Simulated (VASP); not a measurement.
Write the native input for VASP 6.6.1 that does the following.

* Task: electric field gradients
* Functional: PBE
* Potentials or basis: VASP PAW PBE potentials, release 64 (Cl)
* Cutoff: 520 eV
* k mesh: 18 × 18 × 18
* Occupations: fermi-dirac, width 0.05 eV
* Spin: no spin polarisation
* Dipole correction: no
* Further INCAR settings: ALGO = Normal; EDIFF = 1e-08; NBANDS = 10

The structure of Cl lies in POSCAR:

```
Cl
1.0
    2.8604578128      0.0000000000      0.0000000000
    0.0000000000      2.8604578128      0.0000000000
    0.0000000000      0.0000000000      2.8604578128
Cl
1
Direct
    0.0000000000      0.0000000000      0.0000000000
```

These files were run (other wordings do the same):

INCAR

```
ALGO     = Normal         # electronic algorithm
EDIFF    = 1E-8           # SCF threshold, eV
ENCUT    = 520            # plane-wave cutoff, eV
GGA      = PE             # functional
ISIF     = 2              # what is computed and relaxed
ISMEAR   = -1             # smearing method
LASPH    = True           # aspherical terms in the spheres
LCHARG   = False          # write CHGCAR
LEFG     = True         
LREAL    = False          # projectors in reciprocal space
LWAVE    = False          # write WAVECAR
NBANDS   = 10             # bands
NELM     = 80             # most SCF steps
PREC     = Accurate       # precision mode
SIGMA    = 0.05           # smearing width, eV
```

KPOINTS

```
k-points
0
Gamma
  18 18 18
```

Potentials or basis: VASP PAW PBE potentials, release 64 (Cl).

Run with:

```console
$ cat potpaw_PBE.64/Cl/POTCAR > POTCAR
$ mpirun -np 1 vasp_std > vasp.out
```

It gave:

```
Pressure                                : -0.1 GPa
Band gap on the k mesh                  : zero (an odd number of electrons rules out a gap without spin polarisation)
Largest electric field gradient by atom : under 0.05 V/Å² on every atom
```

Caveat: an odd number of electrons without spin polarisation forces a metal; a magnetic or distorted state may lie lower.

Run time: 22 s on 1 thread of Oxide Virtual Turin-like Processor, on a shared host, peak memory 0.13 GiB.
